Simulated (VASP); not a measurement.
# Sr (I4_1/amd) in VASP: relaxation of cell and atoms with LDA

Aim: the relaxation of cell and atoms of Sr with LDA.

Everything below comes from runs of VASP 6.6.1. Logs are shortened: lines on timing, memory, paths and dates and some standing lists are left out, and cuts for length are marked.

## (1) The cell of the first run

It takes space group I4_1/amd (No. 141, tetragonal). The conventional cell has a = 5.608 Å, b = 5.608 Å, c = 3.084 Å, α = 90.00°, β = 90.00°, γ = 90.00°. Within 3.8 Å of Sr (site symmetry -4m2) lie 10 Sr at 2.91 to 3.64 Å.

## (2) Relaxation of cell and atoms, LDA, target pressure 25 GPa, at which the enthalpy is minimised

Input file INCAR:

```
ALGO     = Normal         # electronic algorithm
EDIFF    = 1E-6           # SCF threshold, eV
EDIFFG   = -0.005         # ionic threshold
ENCUT    = 600            # plane-wave cutoff, eV
IBRION   = 2              # ionic algorithm
ISIF     = 3              # what is computed and relaxed
ISMEAR   = -1             # smearing method
LASPH    = True           # aspherical terms in the spheres
LCHARG   = False          # write CHGCAR
LREAL    = False          # projectors in reciprocal space
LWAVE    = False          # write WAVECAR
NELM     = 60             # most SCF steps
NSW      = 60             # ionic steps
PREC     = Accurate       # precision mode
PSTRESS  = 250.0        
SIGMA    = 0.05           # smearing width, eV
```

Input file KPOINTS:

```
k-points
0
Gamma
  14 14 14
```

Input file POSCAR:

```
Sr
1.0
   -2.8039953685      2.8039953685      1.5421974527
    2.8039953685     -2.8039953685      1.5421974527
    2.8039953685      2.8039953685     -1.5421974527
Sr
2
Direct
   -0.3750000000     -0.1250000000     -0.2500000000
    0.3750000000      0.1250000000      0.2500000000
```

Potentials or basis: VASP PAW LDA potentials, release 64 (Sr_sv).

Started as:

```sh
$ cat potpaw_LDA.64/Sr_sv/POTCAR > POTCAR
$ mpirun -np 1 vasp_std > vasp.out
```

OUTCAR:

```text
EDIFF = 1E-6
   EDIFFG = -0.005
   ENCUT = 600
   IBRION = 2
   ISIF = 3
   ISMEAR = -1
   LASPH = True
   LREAL = False
   NELM = 60
   NSW = 60
   PREC = Accurate
   PSTRESS = 250.0

 ion  position               nearest neighbor table
   1  0.625  0.875  0.750-   2 2.91   2 2.91   2 2.91   2 2.91   2 3.64   2 3.64   2 3.64   2 3.64
                             2 4.77   2 4.77
   2  0.375  0.125  0.250-   1 2.91   1 2.91   1 2.91   1 2.91   1 3.64   1 3.64   1 3.64   1 3.64
                             1 4.77   1 4.77

  LATTYP: Found a body centered tetragonal cell.
 ALAT       =     5.6079907370
 C/A-ratio  =     0.5500000000

  Lattice vectors:

 A1 = (  -2.8039953685,   2.8039953685,   1.5421974527)
 A2 = (   2.8039953685,  -2.8039953685,   1.5421974527)
 A3 = (   2.8039953685,   2.8039953685,  -1.5421974527)

Analysis of symmetry for initial positions (statically):
=====================================================================
 Subroutine PRICEL returns:
 Original cell was already a primitive cell.

 Routine SETGRP: Setting up the symmetry group for a
 body centered tetragonal supercell.

 Subroutine GETGRP returns: Found 16 space group operations
 (whereof  4 operations were pure point group operations)
 out of a pool of 16 trial point group operations.

The static configuration has the point symmetry C_2h.
 The point group associated with its full space group is D_4h.

Analysis of symmetry for dynamics (positions and initial velocities):
=====================================================================
 Subroutine PRICEL returns:
 Original cell was already a primitive cell.

 Routine SETGRP: Setting up the symmetry group for a
 body centered tetragonal supercell.

 Subroutine GETGRP returns: Found 16 space group operations
 (whereof  4 operations were pure point group operations)
 out of a pool of 16 trial point group operations.

The dynamic configuration has the point symmetry C_2h.
 The point group associated with its full space group is D_4h.

 Subroutine INISYM returns: Found 16 space group operations
 (whereof  4 operations are pure point group operations),
 and found     1 'primitive' translations

----------------------------------------------------------------------------------------

                                     Primitive cell

  volume of cell :      48.5014

  direct lattice vectors                    reciprocal lattice vectors
    -2.803995368  2.803995368  1.542197453     0.000000000  0.178316985  0.324212700
     2.803995368 -2.803995368  1.542197453     0.178316985  0.000000000  0.324212700
     2.803995368  2.803995368 -1.542197453     0.178316985  0.178316985  0.000000000

  length of vectors
     4.254780022  4.254780022  4.254780022     0.370014624  0.370014624  0.252178299

  position of ions in fractional coordinates (direct lattice)
     0.625000000  0.875000000  0.750000000
     0.375000000  0.125000000  0.250000000

  ion indices of the primitive-cell ions
   primitive index   ion index
                 1           1
                 2           2

----------------------------------------------------------------------------------------

 KPOINTS: k-points

Automatic generation of k-mesh.
 Grid dimensions read from file:
 generate k-points for:   14   14   14

 Generating k-lattice:

  Cartesian coordinates                     Fractional coordinates (reciprocal lattice)
     0.000000000  0.012736927  0.023158050     0.071428571  0.000000000 -0.000000000
     0.012736927  0.000000000  0.023158050     0.000000000  0.071428571 -0.000000000
     0.012736927  0.012736927  0.000000000     0.000000000  0.000000000  0.071428571

  Length of vectors
     0.026429616  0.026429616  0.018012736

  Shift w.r.t. Gamma in fractional coordinates (k-lattice)
     0.000000000  0.000000000  0.000000000

 Subroutine IBZKPT returns following result:
 ===========================================

 Found    244 irreducible k-points:

 Following reciprocal coordinates:
            Coordinates               Weight
  0.000000  0.000000  0.000000      1.000000
  0.071429  0.000000 -0.000000      8.000000
  0.142857  0.000000 -0.000000      8.000000
  0.214286  0.000000  0.000000      8.000000
  0.285714  0.000000 -0.000000      8.000000
  0.357143 -0.000000  0.000000      8.000000
[... 16 lines left out ...]
  0.214286  0.142857  0.000000     16.000000
  0.285714  0.142857 -0.000000     16.000000
 [... further k-points ...]
   k-points           NKPTS =    244   k-points in BZ     NKDIM =    244   number of bands    NBANDS=     14
   number of dos      NEDOS =    301   number of ions     NIONS =      2
   total plane-waves  NPLWV =  46656
   dimension x,y,z NGX =    36 NGY =   36 NGZ =   36
   dimension x,y,z NGXF=    72 NGYF=   72 NGZF=   72
   ions per type =               2
   NGX,Y,Z   is equivalent  to a cutoff of  14.07, 14.07, 14.07 a.u.
   NGXF,Y,Z  is equivalent  to a cutoff of  28.13, 28.13, 28.13 a.u.
 SYSTEM =  unknown system
   PREC   = accura    normal or accurate (medium, high low for compatibility)
   ISTART =      0    job   : 0-new  1-cont  2-samecut
   ICHARG =      2    charge: 1-file 2-atom 10-const
   ISPIN  =      1    spin polarized calculation?
   LNONCOLLINEAR =      F non collinear calculations
   LSORBIT =      F    spin-orbit coupling
   LASPH  =      T    aspherical Exc in radial PAW
   ENCUT  =  600.0 eV  44.10 Ry    6.64 a.u.   8.50  8.50  8.50*2*pi/ulx,y,z
   NELM   =     60;   NELMIN=  2; NELMDL= -5     # of ELM steps
   EDIFF  = 0.1E-05   stopping-criterion for ELM
   LREAL  =      F    real-space projection
   EDIFFG = -.5E-02   stopping-criterion for IOM
   NSW    =     60    number of steps for IOM
   IBRION =      2    ionic relax: 0-MD 1-quasi-New 2-CG
   NFREE  =      1    steps in history (QN), initial steepest desc. (CG)
   ISIF   =      3    stress and relaxation
   ISYM   =      2    0-nonsym 1-usesym 2-fastsym
   POTIM  = 0.5000    time-step for ionic-motion
   TEBEG  =    0.0;   TEEND  =   0.0 temperature during run
   PSTRESS=  250.0 pullay stress
   NELECT =      20.0000    total number of electrons
   NUPDOWN=      -1.0000    fix difference up-down
   EMIN   =  10.00;   EMAX   =-10.00  energy-range for DOS
   EFERMI =   0.00;   METHOD = LEGACY
   ISMEAR =    -1;   SIGMA  =   0.05  broadening in eV -4-tet -1-fermi 0-gaus
   EFERMI_NEDOS =   21; number of points for ismear=-14 and -15
   IALGO  =     38    algorithm
   IMIX   =      4    mixing-type and parameters
     AMIX     =   0.40;   BMIX     =  1.00
     AMIX_MAG =   1.60;   BMIX_MAG =  1.00
  volume/ion in A,a.u.               =      24.25       163.65
  Fermi-wavevector in a.u.,A,eV,Ry     =   1.218522  2.302672 20.201868  1.484795
  Thomas-Fermi vector in A             =   2.353805
   LORBIT       =      0    0 simple, 1 ext, 2 COOP (PROOUT), +10 PAW based schemes
   GGA     = CA    functional components
   LHFCALC =     F    Hartree Fock is set to
   AEXX    =    0.0000 exact exchange contribution
   IVDW    =     0    specifies the selected vdW correction
   LEPSILON=     F    determine dielectric tensor
   LRPA    =     F    only Hartree local field effects (RPA)
 conjugate gradient relaxation of ions
 non-spin polarized calculation
  energy-cutoff  :      600.00
  volume of cell :       48.50
 maximum number of plane-waves:      1640
 NGX is ok and might be reduce to    36

--------------------------------------- Ionic step        1  -------------------------------------------

 number of electron      20.0000000 magnetization

 Free energy of the ion-electron system (eV)
  ---------------------------------------------------
  ext. energy  EPLUGINS =         0.00000000
  ---------------------------------------------------
  free energy    TOTEN  =        -1.30880278 eV

  energy without entropy =       -1.30074747  energy(sigma->0) =       -1.30477513

------------------------ aborting loop because EDIFF is reached ----------------------------------------

  FORCE on cell =-STRESS in cart. coord.  units (eV):
  Direction    XX          YY          ZZ          XY          YZ          ZX
  --------------------------------------------------------------------------------------
  -------------------------------------------------------------------------------------
  Total        7.2045869      7.2045869      6.9080912      0.0000000     -0.0000000     -0.0000000
  in kB      237.9935064    237.9935064    228.1991862      0.0000000     -0.0000000     -0.0000000
  external PRESSURE =     -15.2712670 kB  Pullay stress =     250.0000000 kB
[... 137 lines left out ...]
  enthalpy is  TOTEN    =         6.2539431601 eV   P V=        7.4232210984

--------------------------------------- Ionic step        5  -------------------------------------------

 number of electron      20.0000000 magnetization

 Free energy of the ion-electron system (eV)
  ---------------------------------------------------
  ext. energy  EPLUGINS =         0.00000000
  ---------------------------------------------------
  free energy    TOTEN  =        -1.17194796 eV

  energy without entropy =       -1.16366601  energy(sigma->0) =       -1.16780698

 E-fermi :   5.1739     XC(G=0): -10.7013

 val. band max:        5.1711197782   @ k =  -0.0714  -0.2857   0.0714
 cond. band min:       5.1792954179   @ k =   0.3571   0.2143   0.0714
 fundamental gap:      0.0081756398
 Fermi energy:         5.1739094357

 k-point     1 :       0.0000    0.0000    0.0000
  band No.  band energies     occupation
      1     -30.8186      2.00000
      2     -29.9205      2.00000
      3     -13.7064      2.00000
      4     -13.7064      2.00000
      5     -11.5927      2.00000
      6     -11.5683      2.00000
      7     -11.4315      2.00000
      8     -11.4315      2.00000
      9       1.4598      2.00000
     10       2.6101      2.00000
     11       5.7407      0.00002
     12       5.8524      0.00000
     13       6.9041      0.00000
     14      10.3032      0.00000
[... 375 lines left out ...]
 k-point    24 :       0.2857    0.1429   -0.0000
  band No.  band energies     occupation
      1     -30.3549      2.00000
      2     -29.8890      2.00000
      3     -13.8674      2.00000
      4     -13.4514      2.00000
      5     -13.2760      2.00000
      6     -12.8656      2.00000
      7     -11.6952      2.00000
      8     -11.4369      2.00000
      9       3.7141      2.00000
     10       3.8191      2.00000
     11       5.6594      0.00012
     12       6.5011      0.00000
     13       7.8731      0.00000
     14       8.1226      0.00000

 [... further k-points ...]

------------------------ aborting loop because EDIFF is reached ----------------------------------------

  FORCE on cell =-STRESS in cart. coord.  units (eV):
  Direction    XX          YY          ZZ          XY          YZ          ZX
  --------------------------------------------------------------------------------------
  -------------------------------------------------------------------------------------
  Total        7.4250295      7.4250295      7.4189398     -0.0000000      0.0000000      0.0000000
  in kB      249.9719021    249.9719021    249.7668875     -0.0000000      0.0000000      0.0000000
  external PRESSURE =      -0.0964361 kB  Pullay stress =     250.0000000 kB
[... 17 lines left out ...]
  FREE ENERGIE OF THE ION-ELECTRON SYSTEM (eV)
  ---------------------------------------------------
  free  energy   TOTEN  =        -1.1719479566 eV

  energy  without entropy=       -1.1636660072  energy(sigma->0) =       -1.16780698

  enthalpy is  TOTEN    =         6.2539161205 eV   P V=        7.4258640770

 reached required accuracy - stopping structural energy minimisation
```

Wall time 8.1 min (1 thread of Intel Xeon 8481C, shared host); peak memory 0.32 GiB.

What came out:

- Free energy: -1.1719 eV
- Relaxed volume: 23.80 Å³/atom
- Relaxed cell: a = 4.236 Å, b = 4.236 Å, c = 4.236 Å, α = 97.43°, β = 97.43°, γ = 137.86°
- Space group after relaxing (to 0.1 Å): I4_1/amd (No. 141)
- Energy change on relaxing (the run minimises the enthalpy): +68.4 meV/atom
- Ionic steps: 5
- Pressure after relaxing: 25.0 GPa
- Band gap on the k mesh: zero (bands 10 and 11 overlap by 1.45 eV)

Step by step:
| step | energy change (eV) | largest force (eV/Å) | pressure (GPa) | volume (Å³) |
| --- | --- | --- | --- | --- |
| 1 | 0.0000 | 0.0000 | 23.47 | 48.50 |
| 2 | 0.2478 | 0.0000 | 26.20 | 46.90 |
| 3 | 0.1449 | 0.0000 | 25.07 | 47.54 |
| 4 | 0.1395 | 0.0000 | 25.02 | 47.57 |
| 5 | 0.1369 | 0.0000 | 24.99 | 47.59 |

Final structure:
```cif
data_structure
_symmetry_space_group_name_H-M 'P 1'
_symmetry_Int_Tables_number 1
_cell_length_a 4.2360
_cell_length_b 4.2360
_cell_length_c 4.2360
_cell_angle_alpha 97.426
_cell_angle_beta 97.426
_cell_angle_gamma 137.860
_cell_volume 47.59
loop_
_atom_site_label
_atom_site_type_symbol
_atom_site_fract_x
_atom_site_fract_y
_atom_site_fract_z
_atom_site_occupancy
Sr1 Sr 0.62500 0.87500 0.75000 1
Sr2 Sr 0.37500 0.12500 0.25000 1
```

Levels at points of the mesh, in eV from the Fermi level:
```csv
k point,band 7,band 8,band 9,band 10,band 11,band 12,band 13,band 14
"(0.00, 0.00, 0.00)",-16.61,-16.61,-3.71,-2.56,0.57,0.68,1.73,5.13
"(0.50, 0.00, 0.00)",-17.28,-16.51,-1.56,-1.32,0.31,2.07,3.29,3.72
"(0.50, 0.50, 0.00)",-16.65,-16.65,-1.06,-1.06,0.91,0.91,3.30,3.30
"(0.50, 0.50, 0.50)",-16.28,-16.28,-0.79,-0.79,2.09,2.09,2.52,2.52
```

Caveat: the cell is relaxed towards a set pressure, so the run minimises the enthalpy, not the energy.
